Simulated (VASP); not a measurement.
Zn31S32 (a cell with a defect): single point with HSE06

System: Zn31S32 (a cell with a defect).

```
CELL_PARAMETERS angstrom
10.71254 0.00000 0.00000
0.00000 10.71254 0.00000
0.00000 0.00000 10.71254
ATOMIC_POSITIONS crystal
Zn 0.99898 0.99927 0.00114
Zn 0.99455 0.99485 0.50918
Zn 0.00579 0.50186 0.00203
Zn 0.99369 0.50340 0.49818
Zn 0.50157 0.00608 0.00203
Zn 0.50311 0.99398 0.49818
Zn 0.49922 0.49952 0.99785
Zn 0.25056 0.25085 0.00177
Zn 0.25461 0.25490 0.50935
Zn 0.24353 0.74827 0.00176
Zn 0.25583 0.74659 0.49814
Zn 0.74798 0.24382 0.00176
Zn 0.74630 0.25612 0.49815
Zn 0.74996 0.75025 0.99816
Zn 0.62687 0.62712 0.44389
Zn 0.24882 0.00139 0.25487
Zn 0.24841 0.00096 0.75247
Zn 0.25828 0.50302 0.25942
Zn 0.25437 0.49547 0.74277
Zn 0.74775 0.99224 0.25893
Zn 0.75414 0.99415 0.74202
Zn 0.75730 0.49232 0.23964
Zn 0.75224 0.49719 0.75545
Zn 0.00110 0.24911 0.25487
Zn 0.00066 0.24870 0.75247
Zn 0.99195 0.74805 0.25892
Zn 0.99385 0.75443 0.74202
Zn 0.50272 0.25858 0.25942
Zn 0.49518 0.25466 0.74277
Zn 0.49203 0.75759 0.23966
Zn 0.49689 0.75253 0.75545
S 0.12438 0.12467 0.12630
S 0.12427 0.12457 0.62596
S 0.12463 0.62482 0.13439
S 0.12439 0.62476 0.62281
S 0.62452 0.12493 0.13439
S 0.62446 0.12468 0.62281
S 0.62431 0.62461 0.12159
S 0.62796 0.62826 0.64952
S 0.37526 0.37556 0.12743
S 0.38199 0.38229 0.61853
S 0.36837 0.88074 0.11909
S 0.37351 0.87577 0.62761
S 0.88045 0.36866 0.11908
S 0.87547 0.37381 0.62761
S 0.87390 0.87420 0.12706
S 0.86596 0.86626 0.61629
S 0.37570 0.12596 0.37793
S 0.37506 0.12702 0.87521
S 0.38953 0.62736 0.37773
S 0.36906 0.62454 0.87776
S 0.87368 0.12417 0.37792
S 0.87328 0.12183 0.87456
S 0.86049 0.62279 0.37692
S 0.87943 0.62472 0.87806
S 0.12566 0.37599 0.37793
S 0.12673 0.37535 0.87521
S 0.12388 0.87398 0.37792
S 0.12154 0.87358 0.87456
S 0.62707 0.38982 0.37772
S 0.62424 0.36936 0.87776
S 0.62251 0.86078 0.37692
S 0.62443 0.87972 0.87806
```

```json
{
 "Program": "VASP 6.6.1",
 "Task": "single point",
 "Functional": "HSE06",
 "Potentials or basis": "VASP PAW PBE potentials, release 64 (Zn, S)",
 "Cutoff": "400 eV",
 "k mesh": "1 × 1 × 1, shifted",
 "Occupations": "fermi-dirac, width 0.05 eV",
 "Spin": "no spin polarisation",
 "Dipole correction": "no",
 "Grid for exact exchange (PRECFOCK)": "Fast",
 "Charge": "-2",
 "Further INCAR settings": "LREAL = Auto; ALGO = Normal; EDIFF = 1e-06; NBANDS = 319; ISYM = -1; NELECT = 566.0",
 "Share of exact exchange": "0.25",
 "Screening parameter": "0.2079 1/Å"
}
```

- Largest force: 0.090 eV/Å

Forces on the atoms (eV/Å):
```
Zn  -0.005 -0.006  0.002
Zn  -0.008 -0.008 -0.031
Zn  -0.025  0.003 -0.017
Zn  -0.003  0.000  0.005
Zn   0.002 -0.024 -0.018
Zn   0.000 -0.004  0.006
Zn  -0.012 -0.012 -0.016
Zn  -0.003 -0.004  0.003
Zn  -0.004 -0.004 -0.038
Zn   0.009 -0.009 -0.015
Zn  -0.005 -0.014  0.007
Zn  -0.008  0.009 -0.015
Zn  -0.015 -0.005  0.007
Zn   0.007  0.005 -0.023
Zn   0.007  0.009  0.056
Zn   0.001 -0.015 -0.001
Zn   0.017 -0.025 -0.006
Zn   0.000 -0.005  0.011
Zn  -0.002  0.023  0.002
Zn  -0.014 -0.008  0.012
Zn  -0.032 -0.014  0.000
Zn  -0.015  0.006  0.002
Zn  -0.071  0.043 -0.035
Zn  -0.014  0.000 -0.001
Zn  -0.025  0.016 -0.006
Zn  -0.009 -0.014  0.011
Zn  -0.013 -0.033 -0.001
Zn  -0.004  0.001  0.012
Zn   0.023 -0.003  0.002
Zn   0.005 -0.015  0.002
Zn   0.043 -0.071 -0.035
S    0.006  0.006 -0.007
S    0.007  0.008 -0.003
S    0.007  0.005  0.022
S    0.005  0.006  0.012
S    0.005  0.006  0.022
S    0.006  0.005  0.012
S    0.005  0.005  0.037
S   -0.009 -0.009 -0.018
S   -0.007 -0.006 -0.008
S    0.039  0.040 -0.043
S   -0.022  0.032 -0.017
S   -0.033  0.043 -0.011
S    0.031 -0.022 -0.017
S    0.043 -0.033 -0.012
S    0.014  0.015 -0.009
S   -0.013 -0.014 -0.031
S   -0.001  0.001 -0.001
S    0.000  0.007 -0.002
S    0.025 -0.036  0.018
S   -0.011 -0.001  0.027
S    0.009  0.009 -0.001
S    0.012  0.007  0.001
S   -0.023  0.033  0.012
S    0.043  0.015  0.040
S    0.001  0.000 -0.001
S    0.007  0.001 -0.002
S    0.008  0.010 -0.001
S    0.007  0.012  0.001
S   -0.036  0.025  0.019
S   -0.001 -0.010  0.027
S    0.033 -0.022  0.012
S    0.014  0.043  0.040
```

Levels at points of the mesh, in eV from the Fermi level:
```tsv
k point	band 280	band 281	band 282	band 283	band 284	band 285	band 286	band 287
(0.25, 0.25, 0.25)	-1.75	-1.50	-1.49	-1.19	2.45	3.02	3.27	3.39
```

It took 14 min on 4 MPI ranks on Intel(R) Xeon(R) 6975P-C (Granite Rapids) (shared host), peak memory 0.68 GiB a rank.

Caveat: the cell carries a net charge on a neutralising background, which shifts energy and pressure; the cell is charged against a uniform background, so pressure and absolute levels hang on convention; the PAW data sets were made with another functional, which shifts forces and pressure a little.
